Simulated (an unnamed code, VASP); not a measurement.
## Two plane-wave programs on MoS2

INCAR

```
  ALGO = Normal
  DIPOL = 0.5 0.5 0.294
  EDIFF = 1E-6
  ENCUT = 520
  GGA = PE
  IDIPOL = 3
  ISIF = 2
  ISMEAR = 0
  LASPH = True
  LCHARG = False
  LDIPOL = True
  LREAL = False
  LWAVE = False
  NBANDS = 20
  NELM = 80
  PREC = Accurate
  SIGMA = 0.01
```

Contents of KPOINTS:

```
k-points
0
Gamma
  12 12 1
```

File POSCAR:

```
MoS2
1.0
    3.1838772218      0.0000000000      0.0000000000
   -1.5919386109      2.7573185566      0.0000000000
    0.0000000000      0.0000000000     30.5725179208
Mo S
1 2
Direct
    0.3333333333      0.6666666667      0.2943820337
    0.6666666667      0.3333333333      0.3451609907
    0.6666666667      0.3333333333      0.2436030767
```

Input for the unnamed code:

```yaml
crystal:
  lattice:
    - [3.1838772218, 0.0, 0.0]
    - [-1.5919386109, 2.7573185566, 0.0]
    - [0.0, 0.0, 30.5725179208]
  atoms:
    - { symbol: Mo, position: [0.3333333333, 0.6666666667, 0.2943820337] }
    - { symbol: S, position: [0.6666666667, 0.3333333333, 0.3451609907] }
    - { symbol: S, position: [0.6666666667, 0.3333333333, 0.2436030767] }
  periodic: [true, true, false]
kpoints:
  mp_grid: { grid: [12, 12, 1] }
  band_path:
    path: [[0.0, 0.0, 0.0], [0.5, 0.0, 0.0], [0.3333333333, 0.3333333333, 0.0]]
    npoints: 1
hamiltonian:
  xc: pbe
scf:
  occupations: { method: fixed }
  n_extra_bands: 4
output:
  forces: true
  stress: true
  eigenvalues: true
```

Alike in both runs: task single point; functional PBE; k mesh 12 × 12 × 1; no spin polarisation.

|  | VASP | unnamed code |
| --- | --- | --- |
| version | VASP 6.6.1 | unnamed code |
| potentials or method | VASP PAW PBE potentials, release 64 (Mo_sv, S) | plane waves, PAW |
| plane-wave cutoff (eV) | 520 | 420 |
| occupations | gaussian, width 0.01 eV | fixed |
| valence electrons in the cell | 26 | 26 |

```csv
,VASP,unnamed code,unnamed code less VASP
gap on the k mesh at the Fermi level (eV),1.61,1.59,-0.012
rms of the force components (eV/Å),0.088,0.093,+0.0058
```

Atom by atom the forces differ by 0.006 eV/Å (rms over components).

How long it took:

- unnamed code: 5.3 s of wall time on 2 threads of an Arm Neoverse V2, started by `dft run input.yaml --threads 2 --pin off --max-ram 3686MiB --backend cpu --events-out ev --progress --plain --runs-dir out`.

Each run was timed once on a shared host, so it is rough. A run may also have computed things that aren't shown. The unnamed code was a development build. These times show the scale of the cost.
